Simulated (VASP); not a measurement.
NaF:

```xyz
4
Lattice="3.8681 0.0000 0.0000 -1.9340 3.3498 0.0000 0.0000 0.0000 4.5514" Properties=species:S:1:pos:R:3 pbc="T T T"
Na    0.0000    2.2332   -0.2845
Na    1.9340    1.1166    1.9912
F     0.0000    2.2332    1.9912
F     1.9340    1.1166    4.2669
```

Base run:

* Program: VASP 6.6.1
* Functional: PBE
* Potentials or basis: VASP PAW PBE potentials, release 64 (Na_pv, F)
* Cutoff: 600 eV
* k mesh: 6 × 6 × 4
* Occupations: gaussian, width 0.01 eV
* Spin: no spin polarisation

Its results: band gap on the k mesh 5.68 eV; pressure 2.4 GPa.

Q: The run is repeated on the same cell with these changes: functional from PBE to PBEsol; k mesh from 6 × 6 × 4 to 3 × 3 × 2. What comes out?

A: Band gap on the k mesh 5.61 eV; pressure 0.8 GPa.

Several settings changed at once.

Caveats: some runs use coarse meshes; the structure was generated, so it needn't be the stable form of NaF; the PAW data sets were made with another functional, which shifts forces and pressure a little (at least some runs).

Wall-clock times with 4 atoms in the input: PBEsol single point, 10 s; PBE single point, 22 s. They ran on one MPI rank of Intel Xeon 8259CL. Launch command: `mpirun -np 1 vasp_std > vasp.out`. Each time covers all that its run computed. The hosts were shared with other jobs, which can slow a run.
